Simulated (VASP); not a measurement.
Runs of VASP 6.6.1 on P. The structure is that of space group P6/mmm (No. 191), or close to it. The cells are those of the table. This isn't the form of P at room conditions, which is orthorhombic.

```csv
cell,k mesh,gap on the mesh (eV),pressure (GPa)
"a = 4.204, b = 4.204, c = 2.382 Å, angles 90.0, 90.0, 120.0°, 3 atoms",9 × 9 × 14,none,(a)
"a = 4.387, b = 4.387, c = 2.486 Å, angles 90.0, 90.0, 120.0°, 3 atoms",11 × 11 × 17,none,(b)
"a = 4.501, b = 4.501, c = 2.551 Å, angles 90.0, 90.0, 120.0°, 3 atoms",9 × 9 × 14,none,-7.1
"a = 4.555, b = 4.555, c = 2.582 Å, angles 90.0, 90.0, 120.0°, 3 atoms",9 × 9 × 14,none,-9.7
"a = 4.327, b = 4.327, c = 2.452 Å, angles 90.0, 90.0, 120.0°, 3 atoms",9 × 9 × 14,none,4.9
```

Alike in all rows: task single point; level PBEsol; potentials or basis VASP PAW PBE potentials, release 64 (P); no spin polarisation; cutoff (eV) 520; smearing fermi-dirac 0.1 eV.

Problem. Fill in the values left out.

Solution. (a) 17.6; (b) 0.1.

Caveats: the PAW data sets were made with another functional, which shifts forces and pressure a little; an odd number of electrons without spin polarisation forces a metal; a magnetic or distorted state may lie lower; the cell stands under tension (at least some runs); the stress differs along the axes, from 16 to 21 GPa (at least some runs); the cell stands under pressure (at least some runs).

A gap of «none» marks levels without a gap at the run's occupations.

Run times: 5 timed runs behind this (PBEsol single point; inputs of 3 atoms) took 16 to 56 s of wall time each (median 31 s), on one MPI rank of various AMD EPYC and Intel Xeon processors. Launch command: `mpirun -np 1 vasp_std > vasp.out`. The hosts were shared with other jobs, which can slow a run.
